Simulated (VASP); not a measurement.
Set up this calculation in VASP 6.6.1, as the native input.

```
Task                   : single point
Functional             : PBEsol
Potentials or basis    : VASP PAW PBE potentials, release 64 (Ba_sv, O)
Cutoff                 : 600 eV
k mesh                 : 4 × 4 × 4
Occupations            : gaussian, width 0.01 eV
Spin                   : no spin polarisation
Dipole correction      : no
Further INCAR settings : ALGO = Normal; EDIFF = 1e-06; NBANDS = 15
```

The structure of BaO lies in POSCAR:

```
BaO
1.0
    0.0000000000      2.7719426831      2.7719426831
    2.7719426831      0.0000000000      2.7719426831
    2.7719426831      2.7719426831      0.0000000000
Ba O
1 1
Direct
    0.0000000000      0.0000000000      0.0000000000
    0.5000000000      0.5000000000      0.5000000000
```

One way to write it, as run:

INCAR

```
PREC = Accurate
ENCUT = 600
EDIFF = 1E-6
ISMEAR = 0
SIGMA = 0.01
LREAL = F
LASPH = T
NELM = 120
ALGO = Normal
ISIF = 2
LWAVE = F
LCHARG = F
GGA = PS
NBANDS = 15
GGA_COMPAT = F
```

KPOINTS

```
regular mesh
0
Gamma
  4 4 4
```

Potentials or basis: VASP PAW PBE potentials, release 64 (Ba_sv, O).

Command:

```bash
$ cat potpaw_PBE.64/Ba_sv/POTCAR potpaw_PBE.64/O/POTCAR > POTCAR
$ mpirun -np 1 vasp_std > vasp.out
```

Results of the run:

The pressure is -0.5 GPa and the band gap on the k mesh is 1.87 eV, direct.

Caveat: the k points lie up to 0.49 Å⁻¹ apart; the PAW data sets were made with another functional, which shifts forces and pressure a little; spin-orbit coupling is left out, which moves the levels of the heavy elements.

Run time: 6.4 s on 1 thread of AMD EPYC 7R43 64-Core Processor (Zen 3) (shared host), peak memory 0.14 GiB.
